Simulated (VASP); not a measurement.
Input of a VASP 6.6.1 run:

File POSCAR:

```
GaN
1.0
    0.0000000000      2.2831557297      2.2831557297
    2.2831557297      0.0000000000      2.2831557297
    2.2831557297      2.2831557297      0.0000000000
Ga N
1 1
Direct
    0.0000000000      0.0000000000      0.0000000000
    0.7500000000      0.7500000000      0.7500000000
```

The input INCAR.step1:

```
SYSTEM = GaN
  ALGO = Normal
  EDIFF = 1E-5
  ENCUT = 1460
  GGA = PE
  GGA_COMPAT = .False.
  ISMEAR = 0
  LASPH = .True.
  LCHARG = .False.
  LREAL = .False.
  LWAVE = .True.
  NBANDS = 16
  NELM = 120
  PREC = Accurate
  SIGMA = 0.01
```

The input INCAR.step2:

```
SYSTEM = GaN
  ALGO = Normal
  EDIFF = 1E-6
  ENCUT = 1460
  GGA_COMPAT = .False.
  ISIF = 2
  ISMEAR = 0
  ISTART = 1
  LASPH = .True.
  LCHARG = .True.
  LELF = .True.
  LMIXTAU = .True.
  LREAL = .False.
  LVHAR = .True.
  LWAVE = .False.
  METAGGA = R2SCAN
  NBANDS = 16
  NELM = 120
  PREC = Accurate
  SIGMA = 0.01
```

KPOINTS

```
k-points
0
Gamma
  8 8 8
  0 0 0
```

Potentials or basis: VASP PAW PBE potentials, release 64 (Ga_d, N_h).

Launch:

```console
$ cat potpaw_PBE.64/Ga_d/POTCAR potpaw_PBE.64/N_h/POTCAR > POTCAR
$ cp INCAR.step1 INCAR
$ mpirun -np 1 vasp_std > vasp.out
$ cp INCAR.step2 INCAR
$ mpirun -np 1 vasp_std > vasp.out
```

(1) Estimate the pressure.

(2) What does it give for the band gap on the k mesh?

Answers

(1) -7.1 GPa.

(2) 1.86 eV.

Caveat: the cell stands under tension; the PAW data sets were made with another functional, which shifts forces and pressure a little.

Timing: the r2SCAN single point behind this (2 atoms in its input) needed 2 min on one MPI rank of AMD EPYC 9R45 (Zen 5). The host was shared with other jobs.
